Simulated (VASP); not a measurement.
# WSe2 in VASP: a series of runs, part 2 of 2

VASP 6.6.1. The steps go on from the part before.

## 3. Single point, r2SCAN (atom 2 (Se) moved -0.225 Å towards its neighbour atom 1 (W) at 2.536 Å)

File POSCAR:

```
WSe2
1.0
    3.3179375931      0.0000000000      0.0000000000
   -1.6589687966      2.8734182438      0.0000000000
    0.0000000000      0.0000000000     16.6581424200
W Se
1 2
Direct
    0.0000000000      0.0000000000      0.0000000000
    0.3629043030      0.7258086060      0.1086388725
    0.3333333333      0.6666666667      0.9002134800
```

File INCAR.step1:

```
PREC     = Accurate       # precision mode
ENCUT    = 520            # plane-wave cutoff, eV
ISMEAR   = 0              # smearing method
SIGMA    = 0.05           # smearing width, eV
LREAL    = False          # projectors in reciprocal space
LASPH    = True           # aspherical terms in the spheres
NELM     = 80             # most SCF steps
NBANDS   = 20             # bands
GGA      = PE             # functional
ALGO     = Normal         # electronic algorithm
EDIFF    = 1E-4           # SCF threshold, eV
LWAVE    = True           # write WAVECAR
LCHARG   = False          # write CHGCAR
```

File INCAR.step2:

```
PREC     = Accurate       # precision mode
ENCUT    = 520            # plane-wave cutoff, eV
EDIFF    = 1E-7           # SCF threshold, eV
ISMEAR   = 0              # smearing method
SIGMA    = 0.05           # smearing width, eV
LREAL    = False          # projectors in reciprocal space
LASPH    = True           # aspherical terms in the spheres
NELM     = 80             # most SCF steps
ALGO     = Normal         # electronic algorithm
ISIF     = 2              # what is computed and relaxed
LWAVE    = False          # write WAVECAR
LCHARG   = True           # write CHGCAR
METAGGA  = R2SCAN         # meta-GGA
LMIXTAU  = True         
LELF     = True           # ELF
LVHAR    = True         
NBANDS   = 20             # bands
ISTART   = 1
```

File KPOINTS:

```
regular mesh
0
Gamma
  12 12 2
```

Potentials or basis: VASP PAW PBE potentials, release 64 (W_sv, Se).

On the command line:

```sh
> cat potpaw_PBE.64/W_sv/POTCAR potpaw_PBE.64/Se/POTCAR > POTCAR
> cp INCAR.step1 INCAR
> mpirun -np 1 vasp_std > vasp.out
> cp INCAR.step2 INCAR
> mpirun -np 1 vasp_std > vasp.out
```

OUTCAR:

```text
PREC = Accurate
   ENCUT = 520
   EDIFF = 1E-7
   ISMEAR = 0
   LREAL = False
   LASPH = True
   NELM = 80
   ISIF = 2
   METAGGA = R2SCAN
   ISTART = 1

 ion  position               nearest neighbor table
   1  0.000  0.000  0.000-   3 2.54   3 2.54   3 2.54   2 2.58   2 2.58   2 2.76
   2  0.363  0.726  0.109-   1 2.58   1 2.58   1 2.76
   3  0.333  0.667  0.900-   1 2.54   1 2.54   1 2.54

  LATTYP: Found a hexagonal cell.
 ALAT       =     3.3179375931
 C/A-ratio  =     5.0206316281

  Lattice vectors:

 A1 = (   3.3179375931,   0.0000000000,   0.0000000000)
 A2 = (  -1.6589687966,   2.8734182438,   0.0000000000)
 A3 = (   0.0000000000,   0.0000000000,  16.6581424200)

Analysis of symmetry for initial positions (statically):
=====================================================================
 Subroutine PRICEL returns:
 Original cell was already a primitive cell.

 Routine SETGRP: Setting up the symmetry group for a
 hexagonal supercell.

 Subroutine GETGRP returns: Found  2 space group operations
 (whereof  2 operations were pure point group operations)
 out of a pool of 24 trial point group operations.

The static configuration has the point symmetry C_1h.

Analysis of symmetry for dynamics (positions and initial velocities):
=====================================================================
 Subroutine PRICEL returns:
 Original cell was already a primitive cell.

 Routine SETGRP: Setting up the symmetry group for a
 hexagonal supercell.

 Subroutine GETGRP returns: Found  2 space group operations
 (whereof  2 operations were pure point group operations)
 out of a pool of 24 trial point group operations.

The dynamic configuration has the point symmetry C_1h.

 Subroutine INISYM returns: Found  2 space group operations
 (whereof  2 operations are pure point group operations),
 and found     1 'primitive' translations

----------------------------------------------------------------------------------------

                                     Primitive cell

  volume of cell :     158.8158

  direct lattice vectors                    reciprocal lattice vectors
     3.317937593  0.000000000  0.000000000     0.301392046  0.174008779  0.000000000
    -1.658968797  2.873418244  0.000000000     0.000000000  0.348017558  0.000000000
     0.000000000  0.000000000 16.658142420     0.000000000  0.000000000  0.060030703

  length of vectors
     3.317937593  3.317937593 16.658142420     0.348017558  0.348017558  0.060030703

  position of ions in fractional coordinates (direct lattice)
     0.000000000  0.000000000  0.000000000
     0.362904303  0.725808606  0.108638873
     0.333333333  0.666666667  0.900213480

  ion indices of the primitive-cell ions
   primitive index   ion index
                 1           1
                 2           2
                 3           3

----------------------------------------------------------------------------------------

 KPOINTS: regular mesh

Automatic generation of k-mesh.
 Grid dimensions read from file:
 generate k-points for:   12   12    2

 Generating k-lattice:

  Cartesian coordinates                     Fractional coordinates (reciprocal lattice)
     0.025116004  0.014500732  0.000000000     0.083333333  0.000000000  0.000000000
     0.000000000  0.029001463  0.000000000     0.000000000  0.083333333  0.000000000
     0.000000000  0.000000000  0.030015351     0.000000000  0.000000000  0.500000000

  Length of vectors
     0.029001463  0.029001463  0.030015351

  Shift w.r.t. Gamma in fractional coordinates (k-lattice)
     0.000000000  0.000000000  0.000000000

 Subroutine IBZKPT returns following result:
 ===========================================

 Found     86 irreducible k-points:

 Following reciprocal coordinates:
            Coordinates               Weight
  0.000000  0.000000  0.000000      1.000000
  0.083333  0.000000  0.000000      4.000000
  0.000000  0.083333  0.000000      2.000000
  0.166667  0.000000  0.000000      4.000000
  0.000000  0.166667  0.000000      2.000000
  0.250000  0.000000  0.000000      4.000000
[... 16 lines left out ...]
 -0.083333  0.416667  0.000000      4.000000
 -0.416667  0.333333  0.000000      4.000000
 [... further k-points ...]
   k-points           NKPTS =     86   k-points in BZ     NKDIM =     86   number of bands    NBANDS=     20
   number of dos      NEDOS =    301   number of ions     NIONS =      3
   total plane-waves  NPLWV =  98784
   dimension x,y,z NGX =    28 NGY =   28 NGZ =  126
   dimension x,y,z NGXF=    56 NGYF=   56 NGZF=  252
   ions per type =               1   2
   NGX,Y,Z   is equivalent  to a cutoff of  14.03, 14.03, 12.57 a.u.
   NGXF,Y,Z  is equivalent  to a cutoff of  28.06, 28.06, 25.15 a.u.
 SYSTEM =  unknown system
   PREC   = accura    normal or accurate (medium, high low for compatibility)
   ISTART =      1    job   : 0-new  1-cont  2-samecut
   ICHARG =      0    charge: 1-file 2-atom 10-const
   ISPIN  =      1    spin polarized calculation?
   LNONCOLLINEAR =      F non collinear calculations
   LSORBIT =      F    spin-orbit coupling
   LASPH  =      T    aspherical Exc in radial PAW
   ENCUT  =  520.0 eV  38.22 Ry    6.18 a.u.   6.17  6.17 30.97*2*pi/ulx,y,z
   NELM   =     80;   NELMIN=  2; NELMDL=  0     # of ELM steps
   EDIFF  = 0.1E-06   stopping-criterion for ELM
   LREAL  =      F    real-space projection
   EDIFFG = 0.1E-05   stopping-criterion for IOM
   NSW    =      0    number of steps for IOM
   IBRION =     -1    ionic relax: 0-MD 1-quasi-New 2-CG
   NFREE  =      0    steps in history (QN), initial steepest desc. (CG)
   ISIF   =      2    stress and relaxation
   ISYM   =      2    0-nonsym 1-usesym 2-fastsym
   POTIM  = 0.5000    time-step for ionic-motion
   TEBEG  =    0.0;   TEEND  =   0.0 temperature during run
   PSTRESS=    0.0 pullay stress
   NELECT =      26.0000    total number of electrons
   NUPDOWN=      -1.0000    fix difference up-down
   EMIN   =  10.00;   EMAX   =-10.00  energy-range for DOS
   EFERMI =   0.00;   METHOD = LEGACY
   ISMEAR =     0;   SIGMA  =   0.05  broadening in eV -4-tet -1-fermi 0-gaus
   EFERMI_NEDOS =   21; number of points for ismear=-14 and -15
   IALGO  =     38    algorithm
   IMIX   =      4    mixing-type and parameters
     AMIX     =   0.40;   BMIX     =  1.00
     AMIX_MAG =   1.60;   BMIX_MAG =  1.00
  volume/ion in A,a.u.               =      52.94       357.25
  Fermi-wavevector in a.u.,A,eV,Ry     =   0.895574  1.692389 10.912587  0.802053
  Thomas-Fermi vector in A             =   2.017923
   LORBIT       =      0    0 simple, 1 ext, 2 COOP (PROOUT), +10 PAW based schemes
   METAGGA = R2SCAN    functional components
   LHFCALC =     F    Hartree Fock is set to
   AEXX    =    0.0000 exact exchange contribution
   IVDW    =     0    specifies the selected vdW correction
   LEPSILON=     F    determine dielectric tensor
   LRPA    =     F    only Hartree local field effects (RPA)
 non-spin polarized calculation
 Gauss-broadening in eV      SIGMA  =   0.05
  energy-cutoff  :      520.00
  volume of cell :      158.82
 maximum number of plane-waves:      4302
 NGX is ok and might be reduce to    28

 number of electron      26.0000000 magnetization

 Free energy of the ion-electron system (eV)
  ---------------------------------------------------
  ext. energy  EPLUGINS =         0.00000000
  ---------------------------------------------------
  free energy    TOTEN  =       -81.50325916 eV

  energy without entropy =      -81.50325916  energy(sigma->0) =      -81.50325916

 E-fermi :  -0.6432     XC(G=0):  -4.8938

 val. band max:       -1.0140047558   @ k =   0.3333   0.3333   0.0000
 cond. band min:       0.5138938919   @ k =   0.1667   0.1667   0.0000
 fundamental gap:      1.5278986477
 Fermi energy:        -0.6432484353

 k-point     1 :       0.0000    0.0000    0.0000
  band No.  band energies     occupation
      1     -77.1325      2.00000
      2     -40.6905      2.00000
      3     -40.5688      2.00000
      4     -40.5622      2.00000
      5     -16.1947      2.00000
      6     -15.0410      2.00000
[... 12 lines left out ...]
     19       4.4963      0.00000
     20       4.6158      0.00000
[... 507 lines left out ...]
 k-point    24 :      -0.4167    0.3333    0.0000
  band No.  band energies     occupation
      1     -77.1235      2.00000
      2     -40.7537      2.00000
      3     -40.6555      2.00000
      4     -40.6138      2.00000
      5     -14.5705      2.00000
      6     -14.1452      2.00000
[... 12 lines left out ...]
     19       6.1659      0.00000
     20       6.6748      0.00000

 [... further k-points ...]
[... 5 lines left out ...]
  --------------------------------------------------------------------------------------
  -------------------------------------------------------------------------------------
  Total       -1.0573466     -1.3372734     -3.7142654      0.0000000     -1.6403679      0.0000000
  in kB      -10.6668047    -13.4907830    -37.4705342      0.0000000    -16.5484839      0.0000000
  external PRESSURE =     -20.5427073 kB  Pullay stress =       0.0000000 kB

 VOLUME and BASIS-vectors are now :
 -----------------------------------------------------------------------------
  energy-cutoff  :      520.00
  volume of cell :      158.82
      direct lattice vectors                 reciprocal lattice vectors
     3.317937593  0.000000000  0.000000000     0.301392046  0.174008779  0.000000000
    -1.658968797  2.873418244  0.000000000     0.000000000  0.348017558  0.000000000
     0.000000000  0.000000000 16.658142420     0.000000000  0.000000000  0.060030703

 POSITION                                       TOTAL-FORCE (eV/Angst)
 -----------------------------------------------------------------------------------
      0.00000      0.00000      0.00000        -0.000000      1.068116      1.625692
     -0.00000      2.08555      1.80972         0.000000     -0.983856     -1.844920
     -0.00000      1.91561     14.99588         0.000000     -0.084259      0.219228
 -----------------------------------------------------------------------------------
    total drift:                               -0.000000      0.000025      0.000165

  FREE ENERGIE OF THE ION-ELECTRON SYSTEM (eV)
  ---------------------------------------------------
  free  energy   TOTEN  =       -81.5032591572 eV

  energy  without entropy=      -81.5032591572  energy(sigma->0) =      -81.50325916
```

It took 22 min on 1 thread of AMD EPYC 7R13 (Zen 3), shared host; peak memory 0.49 GiB.

Results:

```
Free energy            : -81.5033 eV
Largest force          : 2.091 eV/Å
Band gap on the k mesh : 1.53 eV (least direct gap 1.76 eV)
```

Forces in eV/Å, atoms in the order of the input:
```
W    0.000  1.068  1.626
Se   0.000 -0.984 -1.845
Se   0.000 -0.084  0.219
```

Caveat: the cell differs from its parent crystal (atom 2 (Se) moved -0.225 Å towards its neighbour atom 1 (W) at 2.536 Å); there is no dipole correction, which matters where the two faces differ; the PAW data sets were made with another functional, which shifts forces and pressure a little; spin-orbit coupling is left out, which moves the levels of the heavy elements.
